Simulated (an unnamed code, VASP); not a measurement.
## Cu in VASP and in the unnamed code

INCAR

```
SYSTEM = Cu
PREC = Accurate
ENCUT = 520
EDIFF = 1E-6
ISMEAR = -1
SIGMA = 0.1
LREAL = .FALSE.
LASPH = .TRUE.
NELM = 60
ALGO = Normal
ISIF = 2
LWAVE = .FALSE.
LCHARG = .TRUE.
GGA = CA
LELF = .TRUE.
LVHAR = .TRUE.
NBANDS = 12
```

KPOINTS

```
Automatic mesh
0
G
  15 15 15
  0 0 0
```

POSCAR

```
Cu
1.0
    0.0000000000      1.7588202533      1.7588202533
    1.7588202533      0.0000000000      1.7588202533
    1.7588202533      1.7588202533      0.0000000000
Cu
1
Direct
    0.0000000000      0.0000000000      0.0000000000
```

Input for the unnamed code:

```yaml
crystal:
  lattice:
    - [0.0, 1.7588202533, 1.7588202533]
    - [1.7588202533, 0.0, 1.7588202533]
    - [1.7588202533, 1.7588202533, 0.0]
  atoms:
    - { symbol: Cu, position: [0.0, 0.0, 0.0] }
hamiltonian:
  xc: lda
  pseudopotentials:
    kind: paw
    paw:
      Cu: "pseudopotentials/Cu.paw"
basis:
  ecutwfc: 420
  fft_grid_basis: typed
kpoints:
  mp_grid: { grid: [15, 15, 15], shift: [0, 0, 0] }
magnetization:
  spin_polarized: false
scf:
  occupations: { method: fermi_dirac, width: 0.1 }
  lower_state_search: "off"
output:
  stress: true
```

Alike in both runs: task single point; functional LDA; k mesh 15 × 15 × 15; occupations fermi-dirac, width 0.1 eV; no spin polarisation.

```csv
,VASP,unnamed code
version,VASP 6.6.1,unnamed code
potentials or method,"VASP PAW LDA potentials, release 64 (Cu), cutoff 520 eV","plane waves (420 eV) with PAW, scalar-relativistic"
valence electrons in the cell,11,19
```

VASP gave:

| Property | Result |
| --- | --- |
| pressure (GPa) | 0.9 |

**Question.** Estimate the unnamed code's values.

**Answer.** Pressure (GPa): 0.0.

LDA's correlation is that of Perdew and Zunger in VASP and of Perdew and Wang (1992) in the unnamed code. VASP's potentials hold 11 valence electrons a cell and the unnamed code's 19, so a difference there can come from the potentials and not from the codes.

Time and hardware:

|  | VASP | unnamed code |
| --- | --- | --- |
| wall time | not given | 1.2 s |
| run on | 1 core | 2 threads |
| processor | AMD EPYC 7R13 (Zen 3) | Arm Neoverse N1 |
| launch command | `mpirun -np 1 vasp_std > vasp.out` | `dft run input.yaml --threads 2 --pin off --max-ram 5120MiB --backend cpu --events-out ev --progress --plain --runs-dir out` |

Each time is that of a single run on a host shared with other jobs, which can slow it. A time includes anything else that the run computed. The unnamed code was a development build.
